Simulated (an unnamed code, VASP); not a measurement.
# Two plane-wave programs on SiS2

```
Si S
1.0
    -2.82306    2.82306    4.36320
     2.82306   -2.82306    4.36320
     2.82306    2.82306   -4.36320
Si S
2 4
Cartesian
  0.0000 0.0000 0.0000
  0.0000 2.8231 2.1816
  1.2079 1.4115 1.0908
  -1.4115 1.6152 3.2724
  1.6152 1.4115 5.4540
  4.2346 1.2079 -1.0908
```

Alike in both runs: functional PBE; k mesh 6 × 6 × 6; occupations gaussian, width 0.02 eV; no spin polarisation.

The unnamed code relaxed the structure, and its values are those at the end. VASP's run is a single point on that final structure, the one shown.

|  | VASP | unnamed code |
| --- | --- | --- |
| version | VASP 6.6.1 | unnamed code |
| potentials or method | VASP PAW PBE potentials, release 64 (Si, S), cutoff 500 eV | scalar-relativistic, plane waves, PAW |
| valence electrons in the cell | 32 | 32 |

|  | VASP | unnamed code | unnamed code less VASP |
| --- | --- | --- | --- |
| gap on the k mesh at the Fermi level (eV) | 3.31 | 3.29 | -0.021 |
| least direct gap on the mesh (eV) | 3.39 | 3.36 | -0.026 |
| pressure (GPa) | -0.2 | 0.0 | +0.24 |
| rms of the force components (eV/Å) | 0.014 | 0.001 | -0.0126 |

How long it took:

|  | unnamed code | VASP |
| --- | --- | --- |
| wall time | 64 s | not given |
| run on | 1 thread | 1 core |
| processor | Arm Neoverse V1 | Intel Xeon 8259CL |
| launch command | `dft run input.yaml --threads 1 --pin off --max-ram 2560MiB --backend cpu --events-out ev --progress --plain --runs-dir out` | `mpirun -np 1 vasp_std > vasp.out` |

Each time is that of a single run on a shared host, so it is rough. The unnamed code's time covers its whole relaxation, of 6 steps. The unnamed code was a development build. These times show the scale of the cost.
